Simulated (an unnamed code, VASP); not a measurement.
## Ga24BN24Cl3: VASP beside the unnamed code

```
CELL_PARAMETERS angstrom
9.56700 0.00000 0.00000
0.00000 10.37000 0.00000
0.00000 0.00000 19.18234
ATOMIC_POSITIONS crystal
Ga 0.16667 0.00000 0.13033
Ga 0.00000 0.25000 0.17832
Ga 0.00353 0.00437 0.28037
Ga 0.16781 0.26721 0.31120
Ga 0.16667 0.50000 0.13033
Ga 0.00000 0.75000 0.17832
Ga 0.00025 0.50271 0.28199
Ga 0.16745 0.76683 0.31210
Ga 0.50000 0.00000 0.13033
Ga 0.33333 0.25000 0.17832
Ga 0.33129 0.00552 0.27807
Ga 0.49700 0.26378 0.31879
Ga 0.50000 0.50000 0.13033
Ga 0.33333 0.75000 0.17832
Ga 0.33397 0.50293 0.28114
Ga 0.49608 0.75692 0.32156
Ga 0.83333 0.00000 0.13033
Ga 0.66667 0.25000 0.17832
Ga 0.67328 0.00629 0.27733
Ga 0.83252 0.26760 0.31210
Ga 0.83333 0.50000 0.13033
Ga 0.66667 0.75000 0.17832
Ga 0.66500 0.50225 0.28236
Ga 0.83275 0.76553 0.31128
N 0.16667 0.18850 0.13033
N 0.00000 0.43850 0.17832
N 0.99989 0.18979 0.28099
N 0.16741 0.44200 0.32214
N 0.16667 0.68850 0.13033
N 0.00000 0.93850 0.17832
N 0.00053 0.68850 0.28125
N 0.16947 0.94226 0.32118
N 0.50000 0.18850 0.13033
N 0.33333 0.43850 0.17832
N 0.33384 0.19001 0.27759
N 0.49885 0.44124 0.32327
N 0.50000 0.68850 0.13033
N 0.33333 0.93850 0.17832
N 0.33384 0.69030 0.27905
N 0.50486 0.94495 0.32564
N 0.83333 0.18850 0.13033
N 0.66667 0.43850 0.17832
N 0.66450 0.19042 0.28149
N 0.83301 0.44255 0.32237
N 0.83333 0.68850 0.13033
N 0.66667 0.93850 0.17832
N 0.66284 0.68990 0.28292
N 0.83645 0.94052 0.31667
B 0.50793 0.96644 0.40258
Cl 0.40726 0.80497 0.43952
Cl 0.67281 0.96138 0.45053
Cl 0.41699 0.12112 0.43207
```

Alike in both runs: task single point; functional PBEsol; k mesh 1 × 1 × 1; occupations gaussian, width 0.03 eV; no spin polarisation.

|  | VASP | unnamed code |
| --- | --- | --- |
| version | VASP 6.6.1 | unnamed code |
| potentials or method | VASP PAW PBE potentials, release 64 (Ga_d, N, B, Cl) | scalar-relativistic, plane waves, PAW |
| plane-wave cutoff (eV) | 520 | 420 |
| valence electrons in the cell | 456 | 456 |

The unnamed code gave:

* rms of the force components (eV/Å): 0.675

Q: Which values does VASP return?

A: rms of the force components (eV/Å): 0.680.

VASP's potentials were made for PBE, not for PBEsol.

How long it took:

|  | VASP | unnamed code |
| --- | --- | --- |
| wall time | not given | 1.7 s |
| run on | 1 core | 4 threads |
| processor | Intel Xeon 8259CL | AMD EPYC 7R13 (Zen 3) |
| GPUs | none | 1 NVIDIA H100 GPU |
| launch command | `mpirun -np 1 vasp_gam > vasp.out` | not recorded |

Each run was timed once on a host shared with other jobs, which can slow it. A run may also have computed things that aren't shown. The unnamed code was a development build.
